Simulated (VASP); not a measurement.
Nb: single point with LDA

Crystal: Nb.

```
Nb
1.0
     0.00000    2.55989    2.55989
     2.55989    0.00000    2.55989
     2.55989    2.55989    0.00000
Nb
2
Cartesian
  -0.6400 -0.6400 -0.6400
  0.6400 0.6400 0.6400
```

This isn't the form of Nb at room conditions, which is bcc.

- Program: VASP 6.6.1
- Task: single point
- Functional: LDA
- Potentials or basis: VASP PAW LDA potentials, release 64 (Nb_sv)
- Cutoff: 500 eV
- k mesh: 13 × 13 × 13
- Occupations: fermi-dirac, width 0.1 eV
- Spin: no spin polarisation

```json
{
  "Pressure": "59.2 GPa",
  "Band gap on the k mesh": "zero (bands 13 and 14 overlap by 2.65 eV)"
}
```

Levels at points of the mesh, in eV from the Fermi level:
| k point | band 9 | band 10 | band 11 | band 12 | band 13 | band 14 | band 15 | band 16 | band 17 | band 18 |
| --- | --- | --- | --- | --- | --- | --- | --- | --- | --- | --- |
| (0.00, 0.00, 0.00) | -5.54 | -3.42 | -3.42 | -0.95 | -0.95 | -0.95 | 2.91 | 2.91 | 2.91 | 7.99 |

It took 51 s on 1 thread of Intel Xeon 8481C, with other jobs on the host, peak memory 0.17 GiB.

Caveat: the cell stands under pressure.
